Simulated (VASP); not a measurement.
# Ti (P6_3/mmc) in VASP: a series of runs, part 2 of 2

VASP 6.6.1. Earlier steps stand in the parts before.

### 3 Single point, PBEsol

INCAR

```
SYSTEM = Ti
ALGO = Fast
EDIFF = 1E-7
ENCUT = 520
GGA = PS
ISIF = 2
ISMEAR = 0
LASPH = .TRUE.
LCHARG = .FALSE.
LREAL = .FALSE.
LWAVE = .FALSE.
NBANDS = 32
NELM = 100
PREC = Accurate
SIGMA = 0.1
```

KPOINTS

```
k-points
0
G
  14 10 8
  0 0 0
```

POSCAR

```
Ti
1.0
    1.4502176002      2.5118505655      0.0000000000
    0.0000000000      0.0000000000      4.5909904466
    4.3506528005     -2.5118505655      0.0000000000
Ti
4
Direct
    0.5000000000      0.2500000000      0.8333333333
    0.0000000000      0.2500000000      0.3333333333
    0.5000000000      0.7500000000      0.1666666667
    0.0000000000      0.7500000000      0.6666666667
```

Potentials or basis: VASP PAW PBE potentials, release 64 (Ti_sv).

Started as:

```bash
cat potpaw_PBE.64/Ti_sv/POTCAR > POTCAR
mpirun -np 1 vasp_std > vasp.out
```

OUTCAR:

```text
SYSTEM = Ti
   EDIFF = 1E-7
   ENCUT = 520
   GGA = PS
   ISIF = 2
   ISMEAR = 0
   LASPH = .TRUE.
   LREAL = .FALSE.
   NELM = 100
   PREC = Accurate

 ion  position               nearest neighbor table
   1  0.500  0.250  0.833-   4 2.84   4 2.84   4 2.84   4 2.84   3 2.84   3 2.84   2 2.90   2 2.90
                             2 2.90   2 2.90
   2  0.000  0.250  0.333-   3 2.84   3 2.84   3 2.84   3 2.84   4 2.84   4 2.84   1 2.90   1 2.90
                             1 2.90   1 2.90
   3  0.500  0.750  0.167-   2 2.84   2 2.84   2 2.84   2 2.84   1 2.84   1 2.84   4 2.90   4 2.90
                             4 2.90   4 2.90
   4  0.000  0.750  0.667-   1 2.84   1 2.84   1 2.84   1 2.84   2 2.84   2 2.84   3 2.90   3 2.90
                             3 2.90   3 2.90

  LATTYP: Found a simple orthorhombic cell.
 ALAT       =     2.9004352003
 B/A-ratio  =     1.5828626153
 C/A-ratio  =     1.7320508076

  Lattice vectors:

 A1 = (   1.4502176002,   2.5118505655,   0.0000000000)
 A2 = (   0.0000000000,   0.0000000000,   4.5909904466)
 A3 = (   4.3506528005,  -2.5118505655,   0.0000000000)

Analysis of symmetry for initial positions (statically):
[... 202 lines left out ...]
 cond. band min:       8.6206350939   @ k =   0.0714   0.0000   0.2500
 fundamental gap:      0.0016374594
 Fermi energy:         8.6198311699

 k-point     1 :       0.0000    0.0000    0.0000
  band No.  band energies     occupation
      1     -47.9549      2.00000
      2     -47.8151      2.00000
      3     -47.7919      2.00000
      4     -47.7621      2.00000
      5     -24.6948      2.00000
      6     -24.5036      2.00000
[... 829 lines left out ...]
     31      11.2234      0.00000
     32      11.2234      0.00000

 [... further k-points ...]

------------------------ aborting loop because EDIFF is reached ----------------------------------------

  FORCE on cell =-STRESS in cart. coord.  units (eV):
  Direction    XX          YY          ZZ          XY          YZ          ZX
  --------------------------------------------------------------------------------------
  -------------------------------------------------------------------------------------
  Total       -0.1157571     -0.1135614     -0.1447513      0.0019015      0.0000000      0.0000000
  in kB       -2.7724563     -2.7198691     -3.4668864      0.0455418      0.0000000      0.0000000
  external PRESSURE =      -2.9864039 kB  Pullay stress =       0.0000000 kB

 VOLUME and BASIS-vectors are now :
 -----------------------------------------------------------------------------
  energy-cutoff  :      520.00
  volume of cell :       66.89
      direct lattice vectors                 reciprocal lattice vectors
     1.450217600  2.511850566  0.000000000     0.172387923  0.298584641  0.000000000
     0.000000000  0.000000000  4.590990447     0.000000000  0.000000000  0.217817922
     4.350652800 -2.511850566  0.000000000     0.172387923 -0.099528214  0.000000000

 POSITION                                       TOTAL-FORCE (eV/Angst)
 -----------------------------------------------------------------------------------
      4.35065     -0.83728      1.14775        -0.000351      0.000203     -0.000000
      1.45022     -0.83728      1.14775        -0.000351      0.000203     -0.000000
      1.45022      0.83728      3.44324         0.000351     -0.000203      0.000000
      2.90044     -1.67457      3.44324         0.000351     -0.000203     -0.000000
 -----------------------------------------------------------------------------------
    total drift:                               -0.000000     -0.000000     -0.000000

  FREE ENERGIE OF THE ION-ELECTRON SYSTEM (eV)
  ---------------------------------------------------
  free  energy   TOTEN  =       -33.3678376589 eV

  energy  without entropy=      -33.3495467207  energy(sigma->0) =      -33.35869219
```

Run time: 16 min. Hardware: 1 thread of Intel Xeon 6975P-C (Granite Rapids), shared host; peak memory 0.46 GiB.

Results:

```yaml
Free_energy: -33.3678 eV
Pressure: -0.3 GPa
Band_gap_on_the_k_mesh: zero (bands 24 and 25 overlap by 1.03 eV)
```

Levels at points of the mesh, in eV from the Fermi level:
```csv
k point,band 20,band 21,band 22,band 23,band 24,band 25,band 26,band 27,band 28,band 29
"(0.00, 0.00, 0.00)",-2.28,-1.96,-0.59,0.46,0.65,0.78,0.78,0.89,0.92,1.23
"(0.50, 0.00, 0.00)",-1.72,-1.37,-1.37,-1.26,-1.26,0.14,0.14,0.69,0.69,1.18
"(0.00, 0.50, 0.00)",-2.66,-0.87,-0.87,0.08,0.08,0.68,0.68,0.68,0.68,1.43
"(0.50, 0.50, 0.00)",-2.05,-0.59,-0.59,-0.59,-0.59,-0.13,-0.13,-0.13,-0.13,1.59
"(0.00, 0.00, 0.50)",-1.83,-0.96,-0.96,-0.46,-0.46,0.73,0.73,0.98,0.98,1.09
"(0.50, 0.00, 0.50)",-2.28,-1.96,-1.96,-0.59,-0.59,0.46,0.46,0.65,0.65,1.23
"(0.00, 0.50, 0.50)",-3.19,-0.57,-0.57,-0.57,-0.57,0.42,0.42,0.42,0.42,1.46
"(0.50, 0.50, 0.50)",-2.66,-0.87,-0.87,-0.87,-0.87,1.43,1.43,1.43,1.43,1.79
```

Caveat: the PAW data sets were made with another functional, which shifts forces and pressure a little.
